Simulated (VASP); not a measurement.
Input of a VASP 6.6.1 run:

Contents of INCAR:

```
ALGO     = Fast           # electronic algorithm
DIPOL    = 0.5 0.5 0.500
EDIFF    = 1E-6           # SCF threshold, eV
EDIFFG   = -0.02          # ionic threshold
ENCUT    = 520            # plane-wave cutoff, eV
GGA      = PS             # functional
IBRION   = 2              # ionic algorithm
IDIPOL   = 3            
ISIF     = 2              # what is computed and relaxed
ISMEAR   = 0              # smearing method
LASPH    = T              # aspherical terms in the spheres
LCHARG   = F              # write CHGCAR
LDIPOL   = T            
LREAL    = F              # projectors in reciprocal space
LWAVE    = F              # write WAVECAR
NELM     = 80             # most SCF steps
NSW      = 80             # ionic steps
PREC     = Accurate       # precision mode
SIGMA    = 0.1            # smearing width, eV
```

KPOINTS

```
k-points
0
Gamma
  12 12 1
```

File POSCAR:

```
AlCo
1.0
    2.8225855363      0.0000000000      0.0000000000
    0.0000000000      2.8225855363      0.0000000000
    0.0000000000      0.0000000000     24.8790493771
Co Al
4 4
Direct
    0.5000000000      0.5000000000      0.3014584636
    0.5000000000      0.5000000000      0.4149107701
    0.5000000000      0.5000000000      0.5283630766
    0.5000000000      0.5000000000      0.6418153832
    0.0000000000      0.0000000000      0.3581846168
    0.0000000000      0.0000000000      0.4716369234
    0.0000000000      0.0000000000      0.5850892299
    0.0000000000      0.0000000000      0.6985415364
```

Potentials or basis: VASP PAW PBE potentials, release 64 (Co, Al).

Command:

```sh
$ cat potpaw_PBE.64/Co/POTCAR potpaw_PBE.64/Al/POTCAR > POTCAR
$ mpirun -np 1 vasp_std > vasp.out
```

(1) Predict the band gap on the k mesh.

(2) What does it give for the energy gained by relaxing?

Results:

(1) zero (bands 24 and 25 overlap by 0.81 eV).

(2) 9.9 meV/atom.

Caveat: the run has no spin polarisation.

Run time: the PBEsol relaxation behind this (8 atoms in its input) took 25 min (wall time) on one MPI rank of virtual AMD Turin. The host was shared with other jobs, which can slow a run.
